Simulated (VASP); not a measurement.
# K (P6_3/mmc) in VASP: notebook

Runs on K. Level: PBE. Tasks: single point.

Program: VASP 6.6.1. These are calculated values, not measurements. Logs are shortened: lines on timing, memory, paths and dates and some standing lists are left out, and cuts for length are marked.

## (1) The cell of the first run

Symmetry: P6_3/mmc, No. 194, hexagonal system. The conventional cell has a = 4.448 Å, b = 4.448 Å, c = 14.458 Å, α = 90.00°, β = 90.00°, γ = 120.00°. Within 5.8 Å of K (site symmetry -3m) lie 12 K at 4.43 to 4.45 Å. K (site symmetry -6m2) has 12 K at 4.43 to 4.45 Å within 5.8 Å.

This isn't the form of K at room conditions, which is bcc.

## (2) Single point, PBE

INCAR

```
PREC     = Accurate       # precision mode
ENCUT    = 520            # plane-wave cutoff, eV
EDIFF    = 1E-7           # SCF threshold, eV
ISMEAR   = -1             # smearing method
SIGMA    = 0.1            # smearing width, eV
LREAL    = False          # projectors in reciprocal space
LASPH    = True           # aspherical terms in the spheres
NELM     = 60             # most SCF steps
ALGO     = Normal         # electronic algorithm
ISIF     = 2              # what is computed and relaxed
LWAVE    = False          # write WAVECAR
LCHARG   = False          # write CHGCAR
GGA      = PE             # functional
NBANDS   = 26             # bands
```

KPOINTS

```
Automatic mesh
0
Gamma
  8 8 3
```

POSCAR

```
K
1.0
    4.4484979930      0.0000000000      0.0000000000
   -2.2242489965      3.8525122706      0.0000000000
    0.0000000000      0.0000000000     14.4576184773
K
4
Direct
    0.0000000000      0.0000000000      0.0000000000
    0.0000000000      0.0000000000      0.5000000000
    0.3333333333      0.6666666667      0.2500000000
    0.6666666667      0.3333333333      0.7500000000
```

Potentials or basis: VASP PAW PBE potentials, release 64 (K_sv).

Launch:

```sh
> cat potpaw_PBE.64/K_sv/POTCAR > POTCAR
> mpirun -np 1 vasp_std > vasp.out
```

OUTCAR:

```text
PREC = Accurate
   ENCUT = 520
   EDIFF = 1E-7
   ISMEAR = -1
   LREAL = False
   LASPH = True
   NELM = 60
   ISIF = 2
   GGA = PE

 ion  position               nearest neighbor table
   1  0.000  0.000  0.000-
   2  0.000  0.000  0.500-
   3  0.333  0.667  0.250-
   4  0.667  0.333  0.750-

  LATTYP: Found a hexagonal cell.
 ALAT       =     4.4484979930
 C/A-ratio  =     3.2500000000

  Lattice vectors:

 A1 = (   4.4484979930,   0.0000000000,   0.0000000000)
 A2 = (  -2.2242489965,   3.8525122706,   0.0000000000)
 A3 = (   0.0000000000,   0.0000000000,  14.4576184773)

Analysis of symmetry for initial positions (statically):
=====================================================================
 Subroutine PRICEL returns:
 Original cell was already a primitive cell.

 Routine SETGRP: Setting up the symmetry group for a
 hexagonal supercell.

 Subroutine GETGRP returns: Found 24 space group operations
 (whereof 12 operations were pure point group operations)
 out of a pool of 24 trial point group operations.

The static configuration has the point symmetry D_3d.
 The point group associated with its full space group is D_6h.

Analysis of symmetry for dynamics (positions and initial velocities):
=====================================================================
 Subroutine PRICEL returns:
 Original cell was already a primitive cell.

 Routine SETGRP: Setting up the symmetry group for a
 hexagonal supercell.

 Subroutine GETGRP returns: Found 24 space group operations
 (whereof 12 operations were pure point group operations)
 out of a pool of 24 trial point group operations.

The dynamic configuration has the point symmetry D_3d.
 The point group associated with its full space group is D_6h.

 Subroutine INISYM returns: Found 24 space group operations
 (whereof 12 operations are pure point group operations),
 and found     1 'primitive' translations

----------------------------------------------------------------------------------------

                                     Primitive cell

  volume of cell :     247.7731

  direct lattice vectors                    reciprocal lattice vectors
     4.448497993  0.000000000  0.000000000     0.224794976  0.129785440  0.000000000
    -2.224248997  3.852512271  0.000000000     0.000000000  0.259570880  0.000000000
     0.000000000  0.000000000 14.457618477     0.000000000  0.000000000  0.069167685

  length of vectors
     4.448497993  4.448497993 14.457618477     0.259570880  0.259570880  0.069167685

  position of ions in fractional coordinates (direct lattice)
     0.000000000  0.000000000  0.000000000
     0.000000000  0.000000000  0.500000000
     0.333333333  0.666666667  0.250000000
     0.666666667  0.333333333  0.750000000

  ion indices of the primitive-cell ions
   primitive index   ion index
                 1           1
                 2           2
                 3           3
                 4           4

----------------------------------------------------------------------------------------

 KPOINTS: Automatic mesh

Automatic generation of k-mesh.
 Grid dimensions read from file:
 generate k-points for:    8    8    3

 Generating k-lattice:

  Cartesian coordinates                     Fractional coordinates (reciprocal lattice)
     0.028099372  0.016223180  0.000000000     0.125000000  0.000000000  0.000000000
     0.000000000  0.032446360  0.000000000     0.000000000  0.125000000  0.000000000
     0.000000000  0.000000000  0.023055895     0.000000000  0.000000000  0.333333333

  Length of vectors
     0.032446360  0.032446360  0.023055895

  Shift w.r.t. Gamma in fractional coordinates (k-lattice)
     0.000000000  0.000000000  0.000000000

 Subroutine IBZKPT returns following result:
 ===========================================

 Found     20 irreducible k-points:

 Following reciprocal coordinates:
            Coordinates               Weight
  0.000000  0.000000  0.000000      1.000000
  0.125000 -0.000000  0.000000      6.000000
  0.250000 -0.000000  0.000000      6.000000
  0.375000 -0.000000  0.000000      6.000000
  0.500000 -0.000000  0.000000      3.000000
  0.125000  0.125000  0.000000      6.000000
[... 12 lines left out ...]
  0.250000  0.250000  0.333333     12.000000
  0.375000  0.250000  0.333333     12.000000
   k-points           NKPTS =     20   k-points in BZ     NKDIM =     20   number of bands    NBANDS=     26
   number of dos      NEDOS =    301   number of ions     NIONS =      4
   total plane-waves  NPLWV = 139968
   dimension x,y,z NGX =    36 NGY =   36 NGZ =  108
   dimension x,y,z NGXF=    72 NGYF=   72 NGZF=  216
   ions per type =               4
   NGX,Y,Z   is equivalent  to a cutoff of  13.45, 13.45, 12.42 a.u.
   NGXF,Y,Z  is equivalent  to a cutoff of  26.91, 26.91, 24.84 a.u.
 SYSTEM =  unknown system
   PREC   = accura    normal or accurate (medium, high low for compatibility)
   ISTART =      0    job   : 0-new  1-cont  2-samecut
   ICHARG =      2    charge: 1-file 2-atom 10-const
   ISPIN  =      1    spin polarized calculation?
   LNONCOLLINEAR =      F non collinear calculations
   LSORBIT =      F    spin-orbit coupling
   LASPH  =      T    aspherical Exc in radial PAW
   ENCUT  =  520.0 eV  38.22 Ry    6.18 a.u.   8.27  8.27 26.88*2*pi/ulx,y,z
   NELM   =     60;   NELMIN=  2; NELMDL= -5     # of ELM steps
   EDIFF  = 0.1E-06   stopping-criterion for ELM
   LREAL  =      F    real-space projection
   EDIFFG = 0.1E-05   stopping-criterion for IOM
   NSW    =      0    number of steps for IOM
   IBRION =     -1    ionic relax: 0-MD 1-quasi-New 2-CG
   NFREE  =      0    steps in history (QN), initial steepest desc. (CG)
   ISIF   =      2    stress and relaxation
   ISYM   =      2    0-nonsym 1-usesym 2-fastsym
   POTIM  = 0.5000    time-step for ionic-motion
   TEBEG  =    0.0;   TEEND  =   0.0 temperature during run
   PSTRESS=    0.0 pullay stress
   NELECT =      36.0000    total number of electrons
   NUPDOWN=      -1.0000    fix difference up-down
   EMIN   =  10.00;   EMAX   =-10.00  energy-range for DOS
   EFERMI =   0.00;   METHOD = LEGACY
   ISMEAR =    -1;   SIGMA  =   0.10  broadening in eV -4-tet -1-fermi 0-gaus
   EFERMI_NEDOS =   21; number of points for ismear=-14 and -15
   IALGO  =     38    algorithm
   IMIX   =      4    mixing-type and parameters
     AMIX     =   0.40;   BMIX     =  1.00
     AMIX_MAG =   1.60;   BMIX_MAG =  1.00
  volume/ion in A,a.u.               =      61.94       418.01
  Fermi-wavevector in a.u.,A,eV,Ry     =   0.860645  1.626384 10.077979  0.740711
  Thomas-Fermi vector in A             =   1.978181
   LORBIT       =      0    0 simple, 1 ext, 2 COOP (PROOUT), +10 PAW based schemes
   GGA     = PE    functional components
   LHFCALC =     F    Hartree Fock is set to
   AEXX    =    0.0000 exact exchange contribution
   IVDW    =     0    specifies the selected vdW correction
   LEPSILON=     F    determine dielectric tensor
   LRPA    =     F    only Hartree local field effects (RPA)
 non-spin polarized calculation
  energy-cutoff  :      520.00
  volume of cell :      247.77
 maximum number of plane-waves:      6693
 NGX is ok and might be reduce to    36

 number of electron      35.9999998 magnetization

 Free energy of the ion-electron system (eV)
  ---------------------------------------------------
  ext. energy  EPLUGINS =         0.00000000
  ---------------------------------------------------
  free energy    TOTEN  =        -4.11943850 eV

  energy without entropy =       -4.02068970  energy(sigma->0) =       -4.07006410

 E-fermi :   0.2907     XC(G=0):  -6.0827

 val. band max:        0.2184616517   @ k =   0.2500   0.2500   0.3333
 cond. band min:       0.3489882155   @ k =   0.3750   0.1250   0.3333
 fundamental gap:      0.1305265638
 Fermi energy:         0.2907345381

 k-point     1 :       0.0000    0.0000    0.0000
  band No.  band energies     occupation
      1     -31.7483      2.00000
      2     -31.7441      2.00000
      3     -31.7439      2.00000
      4     -31.7397      2.00000
      5     -15.3046      2.00000
      6     -15.2442      2.00000
[... 18 lines left out ...]
     25       4.4527      0.00000
     26       4.5387      0.00000

 k-point     2 :       0.1250   -0.0000    0.0000
  band No.  band energies     occupation
      1     -31.7472      2.00000
      2     -31.7433      2.00000
      3     -31.7431      2.00000
      4     -31.7392      2.00000
      5     -15.2985      2.00000
      6     -15.2464      2.00000
[... 18 lines left out ...]
     25       4.0694      0.00000
     26       4.1014      0.00000

 k-point     3 :       0.2500   -0.0000    0.0000
  band No.  band energies     occupation
      1     -31.7445      2.00000
      2     -31.7414      2.00000
      3     -31.7411      2.00000
      4     -31.7380      2.00000
      5     -15.2830      2.00000
      6     -15.2616      2.00000
[... 18 lines left out ...]
     25       3.3284      0.00000
     26       3.3479      0.00000

 k-point     4 :       0.3750   -0.0000    0.0000
  band No.  band energies     occupation
      1     -31.7414      2.00000
      2     -31.7394      2.00000
      3     -31.7392      2.00000
      4     -31.7372      2.00000
      5     -15.2888      2.00000
      6     -15.2880      2.00000
[... 18 lines left out ...]
     25       3.0035      0.00000
     26       3.0277      0.00000

 k-point     5 :       0.5000   -0.0000    0.0000
  band No.  band energies     occupation
      1     -31.7399      2.00000
      2     -31.7386      2.00000
      3     -31.7384      2.00000
      4     -31.7371      2.00000
      5     -15.3014      2.00000
      6     -15.2989      2.00000
[... 18 lines left out ...]
     25       2.5672      0.00000
     26       2.8954      0.00000

 k-point     6 :       0.1250    0.1250    0.0000
  band No.  band energies     occupation
      1     -31.7453      2.00000
      2     -31.7420      2.00000
      3     -31.7417      2.00000
      4     -31.7384      2.00000
      5     -15.2874      2.00000
      6     -15.2545      2.00000
[... 311 lines left out ...]
 k-point    17 :       0.2500    0.1250    0.3333
  band No.  band energies     occupation
      1     -31.7420      2.00000
      2     -31.7411      2.00000
      3     -31.7386      2.00000
      4     -31.7377      2.00000
      5     -15.2783      2.00000
      6     -15.2739      2.00000
[... 18 lines left out ...]
     25       2.9452      0.00000
     26       3.1754      0.00000

 k-point    18 :       0.3750    0.1250    0.3333
  band No.  band energies     occupation
      1     -31.7398      2.00000
      2     -31.7392      2.00000
      3     -31.7378      2.00000
      4     -31.7373      2.00000
      5     -15.2911      2.00000
      6     -15.2883      2.00000
[... 18 lines left out ...]
     25       2.6960      0.00000
     26       2.7382      0.00000

 k-point    19 :       0.2500    0.2500    0.3333
  band No.  band energies     occupation
      1     -31.7398      2.00000
      2     -31.7392      2.00000
      3     -31.7378      2.00000
      4     -31.7373      2.00000
      5     -15.2800      2.00000
      6     -15.2784      2.00000
[... 18 lines left out ...]
     25       2.6514      0.00000
     26       2.9291      0.00000

 k-point    20 :       0.3750    0.2500    0.3333
  band No.  band energies     occupation
      1     -31.7385      2.00000
      2     -31.7383      2.00000
      3     -31.7376      2.00000
      4     -31.7374      2.00000
      5     -15.2816      2.00000
      6     -15.2800      2.00000
[... 18 lines left out ...]
     25       2.2570      0.00000
     26       2.5000      0.00000

------------------------ aborting loop because EDIFF is reached ----------------------------------------

  FORCE on cell =-STRESS in cart. coord.  units (eV):
  Direction    XX          YY          ZZ          XY          YZ          ZX
  --------------------------------------------------------------------------------------
  -------------------------------------------------------------------------------------
  Total        1.3845314      1.3845314      1.3256841      0.0000000      0.0000000      0.0000000
  in kB        8.9528065      8.9528065      8.5722819      0.0000000      0.0000000      0.0000000
  external PRESSURE =       8.8259650 kB  Pullay stress =       0.0000000 kB

 VOLUME and BASIS-vectors are now :
 -----------------------------------------------------------------------------
  energy-cutoff  :      520.00
  volume of cell :      247.77
      direct lattice vectors                 reciprocal lattice vectors
     4.448497993  0.000000000  0.000000000     0.224794976  0.129785440  0.000000000
    -2.224248997  3.852512271  0.000000000     0.000000000  0.259570880  0.000000000
     0.000000000  0.000000000 14.457618477     0.000000000  0.000000000  0.069167685

 POSITION                                       TOTAL-FORCE (eV/Angst)
 -----------------------------------------------------------------------------------
      0.00000      0.00000      0.00000         0.000000      0.000000      0.000000
      0.00000      0.00000      7.22881         0.000000      0.000000      0.000000
     -0.00000      2.56834      3.61440        -0.000000      0.000000     -0.000000
      2.22425      1.28417     10.84321        -0.000000      0.000000     -0.000000
 -----------------------------------------------------------------------------------
    total drift:                               -0.000000      0.000000      0.000000

  FREE ENERGIE OF THE ION-ELECTRON SYSTEM (eV)
  ---------------------------------------------------
  free  energy   TOTEN  =        -4.1194384977 eV

  energy  without entropy=       -4.0206896995  energy(sigma->0) =       -4.07006410
```

Run time: 57 s. Hardware: 1 thread of Intel Xeon 6975P-C (Granite Rapids), shared host; peak memory 0.39 GiB.

Results:

```
Free energy            : -4.1194 eV
Pressure               : 0.9 GPa
Band gap on the k mesh : zero (bands 18 and 19 overlap by 2.26 eV)
```

Levels at points of the mesh, in eV from the Fermi level:
| k point | band 14 | band 15 | band 16 | band 17 | band 18 | band 19 | band 20 | band 21 | band 22 | band 23 |
| --- | --- | --- | --- | --- | --- | --- | --- | --- | --- | --- |
| (0.00, 0.00, 0.00) | -15.47 | -15.47 | -15.47 | -2.40 | -1.58 | -1.58 | 0.34 | 0.66 | 2.88 | 2.89 |
| (0.50, 0.00, 0.00) | -15.50 | -15.49 | -15.49 | 0.16 | 0.24 | 0.61 | 0.62 | 0.90 | 0.99 | 1.82 |

(Continued in part 2 of 2.)

The gap in the log of VASP goes by the Fermi energy; the results here count the filled bands.